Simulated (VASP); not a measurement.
The system is ZnAu.

```
Au Zn
1.0
     3.16621    0.00000    0.00000
     0.00000    3.16621    0.00000
     0.00000    0.00000    3.16621
Au Zn
1 1
Direct
  0.00000 0.00000 0.00000
  0.50000 0.50000 0.50000
```

```yaml
Program: VASP 6.6.1
Task: relaxation of cell and atoms
Functional: r2SCAN
Potentials_or_basis: VASP PAW PBE potentials, release 64 (Au, Zn)
Cutoff: 550 eV
k_mesh: 6 × 6 × 6
Occupations: methfessel-paxton, width 0.1 eV
Spin: no spin polarisation
Hubbard_terms: Au d U = 6.0 eV
```

At the start: pressure -2.7 GPa; volume 15.87 Å³/atom.

**Question.** Where does the relaxation end?

**Answer.** Over 4 steps the energy falls by 3.3 meV/atom and the volume is 15.52 Å³/atom (-2.2 %); space group Pm-3m (No. 221, to 0.1 Å) before and after.

Step by step:
| step | energy change (eV) | largest force (eV/Å) | pressure (GPa) | volume (Å³) |
| --- | --- | --- | --- | --- |
| 1 | 0.0000 | 0.0000 | -2.69 | 31.74 |
| 2 | -0.0036 | 0.0000 | 2.15 | 30.53 |
| 3 | -0.0066 | 0.0000 | 0.17 | 31.00 |
| 4 | -0.0065 | 0.0000 | -0.02 | 31.04 |

Final structure:
```xyz
2
Lattice="3.1427 0.0000 0.0000 0.0000 3.1427 0.0000 0.0000 0.0000 3.1427" Properties=species:S:1:pos:R:3 pbc="T T T"
Au    0.0000    0.0000    0.0000
Zn    1.5714    1.5714    1.5714
```

Caveat: the PAW data sets were made with another functional, which shifts forces and pressure a little; U without spin polarisation on a metal has little footing; the U is typed as a test and isn't derived for this compound.

Cost: the r2SCAN+U cell relaxation behind this (2 atoms in its input) took 2.3 min of wall time on one MPI rank of Intel Xeon 8481C. Command: `mpirun -np 1 vasp_std > vasp.out`. The host was shared, so the time is rough.
